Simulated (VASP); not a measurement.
Write the native input for VASP 6.6.1 that does the following.

```
Task                   : relaxation of cell and atoms
Functional             : PBE
Potentials or basis    : VASP PAW PBE potentials, release 64 (Na_pv, I, N)
Cutoff                 : 600 eV
k mesh                 : 3 × 3 × 3
Occupations            : gaussian, width 0.15 eV
Spin                   : no spin polarisation
Dipole correction      : no
Further INCAR settings : ALGO = Normal; EDIFF = 1e-07; IBRION = 2; EDIFFG = -0.08; NSW = 36; ISIF = 3
```

The structure of Na4IN lies in POSCAR:

```
Na4IN
1.0
    0.0000000000      3.9998158200      3.9998158200
    3.9998158200      0.0000000000      3.9998158200
    3.9998158200      3.9998158200      0.0000000000
Na I N
4 1 1
Direct
    0.1221060800      0.6259646400      0.6259646400
    0.6259646400      0.1221060800      0.6259646400
    0.6259646400      0.6259646400      0.1221060800
    0.6259646400      0.6259646400      0.6259646400
    0.2500000000      0.2500000000      0.2500000000
    0.0000000000      0.0000000000      0.0000000000
```

The cell was generated, and may not be a known phase.

The input as run:

INCAR

```
SYSTEM = Na4IN
  PREC = Accurate
  ENCUT = 600
  EDIFF = 1E-7
  ISMEAR = 0
  SIGMA = 0.15
  LREAL = .False.
  LASPH = .True.
  NELM = 120
  ALGO = Normal
  ISIF = 3
  LWAVE = .False.
  LCHARG = .False.
  GGA = PE
  IBRION = 2
  NSW = 36
  EDIFFG = -0.08
  GGA_COMPAT = .False.
  NELMIN = 4
```

KPOINTS

```
Automatic mesh
0
Gamma
  3 3 3
  0 0 0
```

Potentials or basis: VASP PAW PBE potentials, release 64 (Na_pv, I, N).

The run is started by

```bash
$ cat potpaw_PBE.64/Na_pv/POTCAR potpaw_PBE.64/I/POTCAR potpaw_PBE.64/N/POTCAR > POTCAR
$ mpirun -np 1 vasp_std > vasp.out
```

It gave:

The relaxed volume is 24.78 Å³/atom. The relaxed cell is a = 5.946 Å, b = 5.946 Å, c = 5.946 Å, α = 60.00°, β = 60.00°, γ = 60.00°, the space group after relaxing (to 0.1 Å) is F-43m (No. 216) and the energy gained by relaxing is 32.7 meV/atom. The ionic steps are 3 and the pressure after relaxing is 0.3 GPa. The largest force after relaxing is 0.006 eV/Å. The band gap on the k mesh is zero (bands 20 and 21 overlap by 0.32 eV).

Caveat: the k points lie up to 0.43 Å⁻¹ apart in the final cell; the volume moved by over 15 % at a fixed basis, so the end points are rough; semilocal functionals underestimate gaps, and a narrow one can read as zero; spin-orbit coupling is left out, which moves the levels of the heavy elements.

Wall time 2.2 min on 1 thread of Intel(R) Xeon(R) Processor (Emerald Rapids) (shared host), peak memory 0.34 GiB.
